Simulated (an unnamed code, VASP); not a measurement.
## Two plane-wave programs on Ti

```
CELL_PARAMETERS angstrom
0.00000 2.02792 1.98736
2.02792 0.00000 1.98736
2.02792 2.02792 0.00000
ATOMIC_POSITIONS crystal
Ti 0.00000 0.00000 0.00000
```

Change from the starting cell: strain -0.0200 x Voigt [0, 0, 1, 0, 0, 0], atoms carried along.

Alike in both runs: task single point; functional PBEsol; k mesh 26 × 26 × 26; occupations gaussian, width 0.15 eV; no spin polarisation.

|  | VASP | unnamed code |
| --- | --- | --- |
| version | VASP 6.6.1 | unnamed code |
| potentials or method | VASP PAW PBE potentials, release 64 (Ti_sv) | scalar-relativistic, plane waves, PAW |
| plane-wave cutoff (eV) | 520 | 420 |
| valence electrons in the cell | 12 | 12 |

|  | VASP | unnamed code | unnamed code less VASP |
| --- | --- | --- | --- |
| gap on the k mesh at the Fermi level (eV) | none | none | - |
| pressure (GPa) | 2.0 | 2.5 | +0.42 |
| traceless stress, the component that is largest in VASP (GPa) | 0.47 | 0.47 | -0.005 |

VASP's potentials were made for PBE, not for PBEsol. A gap of «none» marks a metal or a gap that the smearing closes.

How long it took:

|  | VASP | unnamed code |
| --- | --- | --- |
| wall time | not given | 40 s |
| run on | 1 core | 1 thread |
| processor | Intel Xeon 8259CL | Intel Xeon at 2.5 GHz (Skylake/Cascade Lake) |
| launch command | `mpirun -np 1 vasp_std > vasp.out` | `dft run input.yaml --threads 1 --pin off --max-ram 2560MiB --backend cpu --events-out ev --progress --plain --runs-dir out` |

Each time is that of a single run on a host shared with other jobs, which can slow it. A run may also have computed things that aren't shown. The unnamed code was a development build. These times show the scale of the cost.
